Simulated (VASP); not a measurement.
# ReF3 (Pm-3m) in VASP: further runs

ReF3 is run at these levels: PBEsol; tasks: single point.

Everything below comes from runs of VASP 6.6.1. Logs are shortened: lines on timing, memory, paths and dates and some standing lists are left out, and cuts for length are marked.

### 1 The cell of the first run

Symmetry: Pm-3m, No. 221, cubic system. The conventional cell has a = 3.967 Å, b = 3.967 Å, c = 3.967 Å, α = 90.00°, β = 90.00°, γ = 90.00°. Within 2.6 Å of Re (site symmetry m-3m) lie 6 F at 1.98 Å. Within 2.6 Å of F (site symmetry 4/mmm) lie 2 Re at 1.98 Å.

### 2 Single point, PBEsol, collinear spin (15.60 Å³/atom)

INCAR reads:

```
SYSTEM = ReF3
PREC = Accurate
ENCUT = 520
EDIFF = 1E-7
ISMEAR = 0
SIGMA = 0.05
LREAL = .False.
LASPH = .True.
NELM = 150
ALGO = Normal
ISIF = 2
LWAVE = .False.
LCHARG = .True.
ISPIN = 2
MAGMOM = 1.03 0 0 0
LORBIT = 11
LMAXMIX = 4
GGA = PS
LELF = .True.
LVHAR = .True.
NBANDS = 26
```

KPOINTS reads:

```
regular mesh
0
Gamma
  8 8 8
  0 0 0
```

POSCAR reads:

```
ReF3
1.0
    3.9666283932      0.0000000000      0.0000000000
    0.0000000000      3.9666283932      0.0000000000
    0.0000000000      0.0000000000      3.9666283932
Re F
1 3
Direct
    0.0000000000      0.0000000000      0.0000000000
    0.5000000000      0.0000000000      0.0000000000
    0.0000000000      0.0000000000      0.5000000000
    0.0000000000      0.5000000000      0.0000000000
```

Potentials or basis: VASP PAW PBE potentials, release 64 (Re, F).

Run with:

```
> cat potpaw_PBE.64/Re/POTCAR potpaw_PBE.64/F/POTCAR > POTCAR
> mpirun -np 1 vasp_std > vasp.out
```

OUTCAR:

```text
SYSTEM = ReF3
   PREC = Accurate
   ENCUT = 520
   EDIFF = 1E-7
   ISMEAR = 0
   LREAL = .False.
   LASPH = .True.
   NELM = 150
   ISIF = 2
   ISPIN = 2
   LORBIT = 11
   GGA = PS

 ion  position               nearest neighbor table
   1  0.000  0.000  0.000-   2 1.98   3 1.98   4 1.98   3 1.98   4 1.98   2 1.98
   2  0.500  0.000  0.000-   1 1.98   1 1.98
   3  0.000  0.000  0.500-   1 1.98   1 1.98
   4  0.000  0.500  0.000-   1 1.98   1 1.98

  LATTYP: Found a simple cubic cell.
 ALAT       =     3.9666283932

  Lattice vectors:

 A1 = (   3.9666283932,   0.0000000000,   0.0000000000)
 A2 = (   0.0000000000,   3.9666283932,   0.0000000000)
 A3 = (   0.0000000000,   0.0000000000,   3.9666283932)

Analysis of symmetry for initial positions (statically):
=====================================================================
 Subroutine PRICEL returns:
 Original cell was already a primitive cell.

 Routine SETGRP: Setting up the symmetry group for a
 simple cubic supercell.

 Subroutine GETGRP returns: Found 48 space group operations
 (whereof 48 operations were pure point group operations)
 out of a pool of 48 trial point group operations.

The static configuration has the point symmetry O_h .

Analysis of symmetry for dynamics (positions and initial velocities):
=====================================================================
 Subroutine PRICEL returns:
 Original cell was already a primitive cell.

 Routine SETGRP: Setting up the symmetry group for a
 simple cubic supercell.

 Subroutine GETGRP returns: Found 48 space group operations
 (whereof 48 operations were pure point group operations)
 out of a pool of 48 trial point group operations.

The dynamic configuration has the point symmetry O_h .

Analysis of structural, dynamic, and magnetic symmetry:
=====================================================================
 Subroutine PRICEL returns:
 Original cell was already a primitive cell.

 Routine SETGRP: Setting up the symmetry group for a
 simple cubic supercell.

 Subroutine GETGRP returns: Found 48 space group operations
 (whereof 48 operations were pure point group operations)
 out of a pool of 48 trial point group operations.

The overall configuration has the point symmetry O_h .

 Subroutine INISYM returns: Found 48 space group operations
 (whereof 48 operations are pure point group operations),
 and found     1 'primitive' translations

----------------------------------------------------------------------------------------

                                     Primitive cell

  volume of cell :      62.4115

  direct lattice vectors                    reciprocal lattice vectors
     3.966628393  0.000000000  0.000000000     0.252103273  0.000000000  0.000000000
     0.000000000  3.966628393  0.000000000     0.000000000  0.252103273  0.000000000
     0.000000000  0.000000000  3.966628393     0.000000000  0.000000000  0.252103273

  length of vectors
     3.966628393  3.966628393  3.966628393     0.252103273  0.252103273  0.252103273

  position of ions in fractional coordinates (direct lattice)
     0.000000000  0.000000000  0.000000000
     0.500000000  0.000000000  0.000000000
     0.000000000  0.000000000  0.500000000
     0.000000000  0.500000000  0.000000000

  ion indices of the primitive-cell ions
   primitive index   ion index
                 1           1
                 2           2
                 3           3
                 4           4

----------------------------------------------------------------------------------------

 KPOINTS: regular mesh

Automatic generation of k-mesh.
 Grid dimensions read from file:
 generate k-points for:    8    8    8

 Generating k-lattice:

  Cartesian coordinates                     Fractional coordinates (reciprocal lattice)
     0.031512909  0.000000000  0.000000000     0.125000000  0.000000000  0.000000000
     0.000000000  0.031512909  0.000000000     0.000000000  0.125000000  0.000000000
     0.000000000  0.000000000  0.031512909     0.000000000  0.000000000  0.125000000

  Length of vectors
     0.031512909  0.031512909  0.031512909

  Shift w.r.t. Gamma in fractional coordinates (k-lattice)
     0.000000000  0.000000000  0.000000000

 Subroutine IBZKPT returns following result:
 ===========================================

 Found     35 irreducible k-points:

 Following reciprocal coordinates:
            Coordinates               Weight
  0.000000  0.000000  0.000000      1.000000
  0.125000  0.000000  0.000000      6.000000
  0.250000  0.000000  0.000000      6.000000
  0.375000  0.000000  0.000000      6.000000
  0.500000  0.000000  0.000000      3.000000
  0.125000  0.125000  0.000000     12.000000
[... 16 lines left out ...]
  0.375000  0.375000  0.125000     24.000000
  0.500000  0.375000  0.125000     24.000000
 [... further k-points ...]
   k-points           NKPTS =     35   k-points in BZ     NKDIM =     35   number of bands    NBANDS=     26
   number of dos      NEDOS =    301   number of ions     NIONS =      4
   total plane-waves  NPLWV =  27000
   dimension x,y,z NGX =    30 NGY =   30 NGZ =   30
   dimension x,y,z NGXF=    60 NGYF=   60 NGZF=   60
   ions per type =               1   3
   NGX,Y,Z   is equivalent  to a cutoff of  12.57, 12.57, 12.57 a.u.
   NGXF,Y,Z  is equivalent  to a cutoff of  25.15, 25.15, 25.15 a.u.
 SYSTEM =  ReF3
   PREC   = accura    normal or accurate (medium, high low for compatibility)
   ISTART =      0    job   : 0-new  1-cont  2-samecut
   ICHARG =      2    charge: 1-file 2-atom 10-const
   ISPIN  =      2    spin polarized calculation?
   LNONCOLLINEAR =      F non collinear calculations
   LSORBIT =      F    spin-orbit coupling
   LASPH  =      T    aspherical Exc in radial PAW
   ENCUT  =  520.0 eV  38.22 Ry    6.18 a.u.   7.38  7.38  7.38*2*pi/ulx,y,z
   NELM   =    150;   NELMIN=  2; NELMDL= -5     # of ELM steps
   EDIFF  = 0.1E-06   stopping-criterion for ELM
   LREAL  =      F    real-space projection
   EDIFFG = 0.1E-05   stopping-criterion for IOM
   NSW    =      0    number of steps for IOM
   IBRION =     -1    ionic relax: 0-MD 1-quasi-New 2-CG
   NFREE  =      0    steps in history (QN), initial steepest desc. (CG)
   ISIF   =      2    stress and relaxation
   ISYM   =      2    0-nonsym 1-usesym 2-fastsym
   POTIM  = 0.5000    time-step for ionic-motion
   TEBEG  =    0.0;   TEEND  =   0.0 temperature during run
   PSTRESS=    0.0 pullay stress
   NELECT =      28.0000    total number of electrons
   NUPDOWN=      -1.0000    fix difference up-down
   EMIN   =  10.00;   EMAX   =-10.00  energy-range for DOS
   EFERMI =   0.00;   METHOD = LEGACY
   ISMEAR =     0;   SIGMA  =   0.05  broadening in eV -4-tet -1-fermi 0-gaus
   EFERMI_NEDOS =   21; number of points for ismear=-14 and -15
   IALGO  =     38    algorithm
   IMIX   =      4    mixing-type and parameters
     AMIX     =   0.40;   BMIX     =  1.00
     AMIX_MAG =   1.60;   BMIX_MAG =  1.00
  volume/ion in A,a.u.               =      15.60       105.29
  Fermi-wavevector in a.u.,A,eV,Ry     =   1.253255  2.368308 21.369953  1.570647
  Thomas-Fermi vector in A             =   2.387116
   LORBIT       =     11    0 simple, 1 ext, 2 COOP (PROOUT), +10 PAW based schemes
   GGA     = PS    functional components
   LHFCALC =     F    Hartree Fock is set to
   AEXX    =    0.0000 exact exchange contribution
   IVDW    =     0    specifies the selected vdW correction
   LEPSILON=     F    determine dielectric tensor
   LRPA    =     F    only Hartree local field effects (RPA)
 spin polarized calculation
 Gauss-broadening in eV      SIGMA  =   0.05
  energy-cutoff  :      520.00
  volume of cell :       62.41
 maximum number of plane-waves:      1743
 NGX is ok and might be reduce to    30

 number of electron      27.9999964 magnetization       1.1563954

 Free energy of the ion-electron system (eV)
  ---------------------------------------------------
  ext. energy  EPLUGINS =         0.00000000
  ---------------------------------------------------
  free energy    TOTEN  =       -24.44722489 eV

  energy without entropy =      -24.44184582  energy(sigma->0) =      -24.44453535

 E-fermi :   2.5263     XC(G=0):  -8.8818

 val. band max:        2.5101026481   @ k =   0.2500   0.2500   0.2500
 cond. band min:       2.5287591702   @ k =   0.3750   0.1250   0.1250
 fundamental gap:      0.0186565221
 Fermi energy:         2.5263193648

 spin component 1

 k-point     1 :       0.0000    0.0000    0.0000
  band No.  band energies     occupation
      1     -24.2817      1.00000
      2     -23.8611      1.00000
      3     -23.8611      1.00000
      4      -6.1378      1.00000
      5      -6.1378      1.00000
      6      -6.1377      1.00000
[... 18 lines left out ...]
     25      20.1867      0.00000
     26      20.1867      0.00000
[... 644 lines left out ...]
      4      -8.5103      1.00000
      5      -8.1580      1.00000
      6      -6.5813      1.00000
[... 18 lines left out ...]
     25      16.1727      0.00000
     26      18.6087      0.00000

 [... further k-points ...]

 spin component 2

 k-point     1 :       0.0000    0.0000    0.0000
  band No.  band energies     occupation
      1     -24.1721      1.00000
      2     -23.7524      1.00000
      3     -23.7524      1.00000
      4      -6.0591      1.00000
      5      -6.0591      1.00000
      6      -6.0591      1.00000
[... 18 lines left out ...]
     25      20.3597      0.00000
     26      20.3598      0.00000
[... 644 lines left out ...]
      4      -8.3742      1.00000
      5      -8.0270      1.00000
      6      -6.3667      1.00000
[... 18 lines left out ...]
     25      16.3464      0.00000
     26      18.6905      0.00000

 [... further k-points ...]

------------------------ aborting loop because EDIFF is reached ----------------------------------------

  FORCE on cell =-STRESS in cart. coord.  units (eV):
  Direction    XX          YY          ZZ          XY          YZ          ZX
  --------------------------------------------------------------------------------------
  -------------------------------------------------------------------------------------
  Total        2.1137517      2.1137517      2.1137517      0.0000000      0.0000000     -0.0000000
  in kB       54.2625261     54.2625261     54.2625261      0.0000000      0.0000000     -0.0000000
  external PRESSURE =      54.2625261 kB  Pullay stress =       0.0000000 kB

 VOLUME and BASIS-vectors are now :
 -----------------------------------------------------------------------------
  energy-cutoff  :      520.00
  volume of cell :       62.41
      direct lattice vectors                 reciprocal lattice vectors
     3.966628393  0.000000000  0.000000000     0.252103273  0.000000000  0.000000000
     0.000000000  3.966628393  0.000000000     0.000000000  0.252103273  0.000000000
     0.000000000  0.000000000  3.966628393     0.000000000  0.000000000  0.252103273

 POSITION                                       TOTAL-FORCE (eV/Angst)
 -----------------------------------------------------------------------------------
      0.00000      0.00000      0.00000         0.000000      0.000000      0.000000
      1.98331      0.00000      0.00000         0.000000      0.000000      0.000000
      0.00000      0.00000      1.98331         0.000000      0.000000      0.000000
      0.00000      1.98331      0.00000         0.000000      0.000000      0.000000
 -----------------------------------------------------------------------------------
    total drift:                                0.000000      0.000000      0.000000

  FREE ENERGIE OF THE ION-ELECTRON SYSTEM (eV)
  ---------------------------------------------------
  free  energy   TOTEN  =       -24.4472248859 eV

  energy  without entropy=      -24.4418458195  energy(sigma->0) =      -24.44453535

 total charge

# of ion       s       p       d       tot
------------------------------------------
    1        0.386   0.532   4.860   5.779
    2        1.725   4.373   0.000   6.098
    3        1.725   4.373   0.000   6.098
    4        1.725   4.373   0.000   6.098
--------------------------------------------------
tot          5.563  13.650   4.860  24.072

 magnetization (x)

# of ion       s       p       d       tot
------------------------------------------
    1        0.005   0.004   0.956   0.965
    2       -0.000   0.052   0.000   0.051
    3       -0.000   0.052   0.000   0.051
    4       -0.000   0.052   0.000   0.051
--------------------------------------------------
tot          0.005   0.159   0.956   1.120
```

Run time: 61 s. Hardware: 1 thread of Intel Xeon 6975P-C (Granite Rapids), shared host; peak memory 0.24 GiB.

Results:

```yaml
Free_energy: -24.4472 eV
Pressure: 5.4 GPa
Net_moment: 1.16 μB per cell
Site_moments: Re +0.96; F +0.05 μB
Valence_electrons_inside_the_program's_atomic_spheres: Re 5.78; F 6.10
```

Caveat: the cell stands under pressure; the PAW data sets were made with another functional, which shifts forces and pressure a little; spin-orbit coupling is left out, which moves the levels of the heavy elements.

(Part 1 of 2 ends here.)
